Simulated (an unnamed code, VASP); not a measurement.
**MgCdTe3: VASP beside the unnamed code**

```xyz
5
Lattice="5.6021 0.0000 0.0000 0.0000 5.6021 0.0000 0.0000 0.0000 5.6021" Properties=species:S:1:pos:R:3 pbc="T T T"
Mg    2.8010    2.8010    2.8010
Cd    0.0000    0.0000    0.0000
Te    2.8010    0.0000    0.0000
Te    0.0000    2.8010    0.0000
Te    0.0000    0.0000    2.8010
```

Change from the starting cell: species swapped into the EuH3Pd type (Pm-3m, No. 221).

Alike in both runs: functional PBE; k mesh 4 × 4 × 4; occupations gaussian, width 0.1 eV; no spin polarisation.

The unnamed code relaxed the structure, and its values are those at the end. VASP's run is a single point on that final structure, the one shown.

|  | VASP | unnamed code |
| --- | --- | --- |
| version | VASP 6.6.1 | unnamed code |
| potentials or method | VASP PAW PBE potentials, release 64 (Mg, Cd, Te) | scalar-relativistic, plane waves, PAW |
| plane-wave cutoff (eV) | 520 | 420 |
| valence electrons in the cell | 32 | 78 |

|  | VASP | unnamed code | unnamed code less VASP |
| --- | --- | --- | --- |
| gap on the k mesh at the Fermi level (eV) | none | none | - |
| pressure (GPa) | 0.3 | 0.2 | -0.09 |

A gap of «none» marks a metal or a gap that the smearing closes. VASP's potentials hold 32 valence electrons a cell and the unnamed code's 78, so a difference there can come from the potentials and not from the codes.

Neither program's run includes spin-orbit coupling.

How long it took:

- unnamed code: 76 s of wall time on 1 thread of an Intel Xeon at 2.5 GHz (Skylake/Cascade Lake), started by `dft run input.yaml --threads 1 --pin off --max-ram 2560MiB --backend cpu --events-out ev --progress --plain --runs-dir out`.

Each run was timed once on a shared host, so it is rough. The unnamed code's time covers its whole relaxation, of 8 steps. The unnamed code was a development build.
